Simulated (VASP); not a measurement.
# GaHgS (P4/mmm) in VASP: further runs

GaHgS is run at these levels: PBE; tasks: relaxation of cell and atoms, single point.

All numbers are computed with VASP 6.6.1; they aren't measurements. Logs are shortened: lines on timing, memory, paths and dates and some standing lists are left out, and cuts for length are marked.

## 1. The cell of the first run

The structure is tetragonal, space group P4/mmm (No. 123). Conventional cell: a = 3.551 Å, b = 3.551 Å, c = 5.770 Å, α = 90.00°, β = 90.00°, γ = 90.00°. Within 3.3 Å of Ga (site symmetry 4/mmm) lie 4 S at 2.51 Å and 2 Hg at 2.88 Å. Within 3.9 Å of Hg (site symmetry 4/mmm) lie 2 Ga at 2.88 Å and 4 Hg at 3.55 Å and 8 S at 3.82 Å. S (site symmetry 4/mmm) has 4 Ga at 2.51 Å within 3.3 Å.

The cell was generated, and may not be a known phase.

## 2. Relaxation of cell and atoms, PBE

INCAR reads:

```
PREC = Accurate ; ENCUT = 500
EDIFF = 1E-7 ; ISMEAR = 0
SIGMA = 0.1 ; LREAL = F
LASPH = T ; NELM = 120
ALGO = Normal ; ISIF = 3
LWAVE = F ; LCHARG = F
GGA = PE ; IBRION = 2
NSW = 90 ; EDIFFG = -0.04
GGA_COMPAT = F ; NELMIN = 4
```

KPOINTS reads:

```
regular mesh
0
Gamma
  6 6 4
```

POSCAR reads:

```
GaHgS
1.0
    3.5507157952      0.0000000000      0.0000000000
    0.0000000000      3.5507157952      0.0000000000
    0.0000000000      0.0000000000      5.7695893715
Ga Hg S
1 1 1
Direct
    0.5000000000      0.5000000000      0.0000000000
    0.5000000000      0.5000000000      0.5000000000
    0.0000000000      0.0000000000      0.0000000000
```

Potentials or basis: VASP PAW PBE potentials, release 64 (Ga_d, Hg, S).

Started as:

```
$ cat potpaw_PBE.64/Ga_d/POTCAR potpaw_PBE.64/Hg/POTCAR potpaw_PBE.64/S/POTCAR > POTCAR
$ mpirun -np 1 vasp_std > vasp.out
```

OUTCAR:

```text
PREC = Accurate
   ENCUT = 500
   EDIFF = 1E-7
   ISMEAR = 0
   LREAL = F
   LASPH = T
   NELM = 120
   ISIF = 3
   GGA = PE
   IBRION = 2
   NSW = 90
   EDIFFG = -0.04
   NELMIN = 4

 ion  position               nearest neighbor table
   1  0.500  0.500  0.000-   3 2.51   3 2.51   3 2.51   3 2.51   2 2.88   2 2.88
   2  0.500  0.500  0.500-   1 2.88   1 2.88
   3  0.000  0.000  0.000-   1 2.51   1 2.51   1 2.51   1 2.51

  LATTYP: Found a simple tetragonal cell.
 ALAT       =     3.5507157952
 C/A-ratio  =     1.6249088083

  Lattice vectors:

 A1 = (   3.5507157952,   0.0000000000,   0.0000000000)
 A2 = (   0.0000000000,   3.5507157952,   0.0000000000)
 A3 = (   0.0000000000,   0.0000000000,   5.7695893715)

Analysis of symmetry for initial positions (statically):
=====================================================================
 Subroutine PRICEL returns:
 Original cell was already a primitive cell.

 Routine SETGRP: Setting up the symmetry group for a
 simple tetragonal supercell.

 Subroutine GETGRP returns: Found 16 space group operations
 (whereof 16 operations were pure point group operations)
 out of a pool of 16 trial point group operations.

The static configuration has the point symmetry D_4h.

Analysis of symmetry for dynamics (positions and initial velocities):
=====================================================================
 Subroutine PRICEL returns:
 Original cell was already a primitive cell.

 Routine SETGRP: Setting up the symmetry group for a
 simple tetragonal supercell.

 Subroutine GETGRP returns: Found 16 space group operations
 (whereof 16 operations were pure point group operations)
 out of a pool of 16 trial point group operations.

The dynamic configuration has the point symmetry D_4h.

 Subroutine INISYM returns: Found 16 space group operations
 (whereof 16 operations are pure point group operations),
 and found     1 'primitive' translations

----------------------------------------------------------------------------------------

                                     Primitive cell

  volume of cell :      72.7406

  direct lattice vectors                    reciprocal lattice vectors
     3.550715795  0.000000000  0.000000000     0.281633354  0.000000000  0.000000000
     0.000000000  3.550715795  0.000000000     0.000000000  0.281633354  0.000000000
     0.000000000  0.000000000  5.769589372     0.000000000  0.000000000  0.173322560

  length of vectors
     3.550715795  3.550715795  5.769589372     0.281633354  0.281633354  0.173322560

  position of ions in fractional coordinates (direct lattice)
     0.500000000  0.500000000  0.000000000
     0.500000000  0.500000000  0.500000000
     0.000000000  0.000000000  0.000000000

  ion indices of the primitive-cell ions
   primitive index   ion index
                 1           1
                 2           2
                 3           3

----------------------------------------------------------------------------------------

 KPOINTS: regular mesh

Automatic generation of k-mesh.
 Grid dimensions read from file:
 generate k-points for:    6    6    4

 Generating k-lattice:

  Cartesian coordinates                     Fractional coordinates (reciprocal lattice)
     0.046938892  0.000000000  0.000000000     0.166666667  0.000000000  0.000000000
     0.000000000  0.046938892  0.000000000     0.000000000  0.166666667  0.000000000
     0.000000000  0.000000000  0.043330640     0.000000000  0.000000000  0.250000000

  Length of vectors
     0.046938892  0.046938892  0.043330640

  Shift w.r.t. Gamma in fractional coordinates (k-lattice)
     0.000000000  0.000000000  0.000000000

 Subroutine IBZKPT returns following result:
 ===========================================

 Found     30 irreducible k-points:

 Following reciprocal coordinates:
            Coordinates               Weight
  0.000000  0.000000  0.000000      1.000000
  0.166667  0.000000  0.000000      4.000000
  0.333333  0.000000  0.000000      4.000000
  0.500000  0.000000  0.000000      2.000000
  0.166667  0.166667  0.000000      4.000000
  0.333333  0.166667  0.000000      8.000000
[... 16 lines left out ...]
  0.333333  0.000000  0.500000      4.000000
  0.500000  0.000000  0.500000      2.000000
 [... further k-points ...]
   k-points           NKPTS =     30   k-points in BZ     NKDIM =     30   number of bands    NBANDS=     19
   number of dos      NEDOS =    301   number of ions     NIONS =      3
   total plane-waves  NPLWV =  32928
   dimension x,y,z NGX =    28 NGY =   28 NGZ =   42
   dimension x,y,z NGXF=    56 NGYF=   56 NGZF=   84
   ions per type =               1   1   1
   NGX,Y,Z   is equivalent  to a cutoff of  13.11, 13.11, 12.10 a.u.
   NGXF,Y,Z  is equivalent  to a cutoff of  26.22, 26.22, 24.20 a.u.
 SYSTEM =  unknown system
   PREC   = accura    normal or accurate (medium, high low for compatibility)
   ISTART =      0    job   : 0-new  1-cont  2-samecut
   ICHARG =      2    charge: 1-file 2-atom 10-const
   ISPIN  =      1    spin polarized calculation?
   LNONCOLLINEAR =      F non collinear calculations
   LSORBIT =      F    spin-orbit coupling
   LASPH  =      T    aspherical Exc in radial PAW
   ENCUT  =  500.0 eV  36.75 Ry    6.06 a.u.   6.47  6.47 10.52*2*pi/ulx,y,z
   NELM   =    120;   NELMIN=  4; NELMDL= -5     # of ELM steps
   EDIFF  = 0.1E-06   stopping-criterion for ELM
   LREAL  =      F    real-space projection
   EDIFFG = -.4E-01   stopping-criterion for IOM
   NSW    =     90    number of steps for IOM
   IBRION =      2    ionic relax: 0-MD 1-quasi-New 2-CG
   NFREE  =      1    steps in history (QN), initial steepest desc. (CG)
   ISIF   =      3    stress and relaxation
   ISYM   =      2    0-nonsym 1-usesym 2-fastsym
   POTIM  = 0.5000    time-step for ionic-motion
   TEBEG  =    0.0;   TEEND  =   0.0 temperature during run
   PSTRESS=    0.0 pullay stress
   NELECT =      31.0000    total number of electrons
   NUPDOWN=      -1.0000    fix difference up-down
   EMIN   =  10.00;   EMAX   =-10.00  energy-range for DOS
   EFERMI =   0.00;   METHOD = LEGACY
   ISMEAR =     0;   SIGMA  =   0.10  broadening in eV -4-tet -1-fermi 0-gaus
   EFERMI_NEDOS =   21; number of points for ismear=-14 and -15
   IALGO  =     38    algorithm
   IMIX   =      4    mixing-type and parameters
     AMIX     =   0.40;   BMIX     =  1.00
     AMIX_MAG =   1.60;   BMIX_MAG =  1.00
  volume/ion in A,a.u.               =      24.25       163.63
  Fermi-wavevector in a.u.,A,eV,Ry     =   1.231979  2.328102 20.650531  1.517771
  Thomas-Fermi vector in A             =   2.366767
   LORBIT       =      0    0 simple, 1 ext, 2 COOP (PROOUT), +10 PAW based schemes
   GGA     = PE    functional components
   LHFCALC =     F    Hartree Fock is set to
   AEXX    =    0.0000 exact exchange contribution
   IVDW    =     0    specifies the selected vdW correction
   LEPSILON=     F    determine dielectric tensor
   LRPA    =     F    only Hartree local field effects (RPA)
 conjugate gradient relaxation of ions
 non-spin polarized calculation
 Gauss-broadening in eV      SIGMA  =   0.10
  energy-cutoff  :      500.00
  volume of cell :       72.74
 maximum number of plane-waves:      1878
 NGX is ok and might be reduce to    28

--------------------------------------- Ionic step        1  -------------------------------------------

 number of electron      31.0000019 magnetization

 Free energy of the ion-electron system (eV)
  ---------------------------------------------------
  ext. energy  EPLUGINS =         0.00000000
  ---------------------------------------------------
  free energy    TOTEN  =        -7.75750485 eV

  energy without entropy =       -7.75624973  energy(sigma->0) =       -7.75687729

------------------------ aborting loop because EDIFF is reached ----------------------------------------

  FORCE on cell =-STRESS in cart. coord.  units (eV):
  Direction    XX          YY          ZZ          XY          YZ          ZX
  --------------------------------------------------------------------------------------
  -------------------------------------------------------------------------------------
  Total        0.0368988      0.0368988      0.4276659      0.0000000      0.0000000      0.0000000
  in kB        0.8127294      0.8127294      9.4197300      0.0000000      0.0000000      0.0000000
  external PRESSURE =       3.6817296 kB  Pullay stress =       0.0000000 kB
[... 170 lines left out ...]
  energy  without entropy=       -7.7598950064  energy(sigma->0) =       -7.76054782

--------------------------------------- Ionic step        6  -------------------------------------------

 number of electron      31.0000008 magnetization

 Free energy of the ion-electron system (eV)
  ---------------------------------------------------
  ext. energy  EPLUGINS =         0.00000000
  ---------------------------------------------------
  free energy    TOTEN  =        -7.76161835 eV

  energy without entropy =       -7.76031011  energy(sigma->0) =       -7.76096423

 E-fermi :   3.0443     XC(G=0):  -9.5058

 val. band max:        2.9971398291   @ k =   0.1667   0.0000   0.0000
 cond. band min:       3.1973750366   @ k =   0.5000   0.5000   0.0000
 fundamental gap:      0.2002352075
 Fermi energy:         3.0442533017

 k-point     1 :       0.0000    0.0000    0.0000
  band No.  band energies     occupation
      1     -12.3792      2.00000
      2     -12.0824      2.00000
      3     -12.0622      2.00000
      4     -12.0570      2.00000
      5     -12.0570      2.00000
      6     -10.8930      2.00000
[... 11 lines left out ...]
     18       7.8871      0.00000
     19      10.6724      0.00000
[... 489 lines left out ...]
      3     -12.0839      2.00000
      4     -12.0530      2.00000
      5     -12.0242      2.00000
      6     -10.1165      2.00000
[... 11 lines left out ...]
     18       5.9445      0.00000
     19       6.5766      0.00000

 [... further k-points ...]
[... 5 lines left out ...]
  --------------------------------------------------------------------------------------
  -------------------------------------------------------------------------------------
  Total        0.0263202      0.0263202      0.0067146      0.0000000      0.0000000     -0.0000000
  in kB        0.5699367      0.5699367      0.1453981      0.0000000      0.0000000     -0.0000000
  external PRESSURE =       0.4284238 kB  Pullay stress =       0.0000000 kB
[... 18 lines left out ...]
  FREE ENERGIE OF THE ION-ELECTRON SYSTEM (eV)
  ---------------------------------------------------
  free  energy   TOTEN  =        -7.7616183487 eV

  energy  without entropy=       -7.7603101134  energy(sigma->0) =       -7.76096423

 reached required accuracy - stopping structural energy minimisation
```

It took 2.9 min on 1 thread of Intel Xeon (Emerald Rapids), shared host; peak memory 0.22 GiB.

Results:

```
Free energy                           : -7.7616 eV
Relaxed volume                        : 24.66 Å³/atom
Relaxed cell                          : a = 3.546 Å, b = 3.546 Å, c = 5.885 Å, α = 90.00°, β = 90.00°, γ = 90.00°
Space group after relaxing (to 0.1 Å) : P4/mmm (No. 123)
Energy gained by relaxing             : 1.4 meV/atom
Ionic steps                           : 6
Pressure after relaxing               : 0.0 GPa
Band gap on the k mesh                : zero (an odd number of electrons rules out a gap without spin polarisation)
```

Step by step:
| step | energy change (eV) | largest force (eV/Å) | pressure (GPa) | volume (Å³) |
| --- | --- | --- | --- | --- |
| 1 | 0.0000 | 0.0000 | 0.37 | 72.74 |
| 2 | -0.0024 | 0.0000 | 0.14 | 73.33 |
| 3 | -0.0031 | 0.0000 | -0.38 | 74.90 |
| 4 | -0.0037 | 0.0000 | -0.24 | 74.34 |
| 5 | -0.0037 | 0.0000 | -0.18 | 74.22 |
| 6 | -0.0041 | 0.0000 | 0.04 | 73.99 |

Final structure:
```
Ga Hg S
1.0
     3.54571    0.00000    0.00000
     0.00000    3.54571    0.00000
     0.00000    0.00000    5.88529
Ga Hg S
1 1 1
Direct
  0.50000 0.50000 0.00000
  0.50000 0.50000 0.50000
  0.00000 0.00000 0.00000
```

Caveat: spin-orbit coupling is left out, which moves the levels of the heavy elements.

(Part 1 of 3 ends here.)

The gap in the log of VASP goes by the Fermi energy; the results here count the filled bands.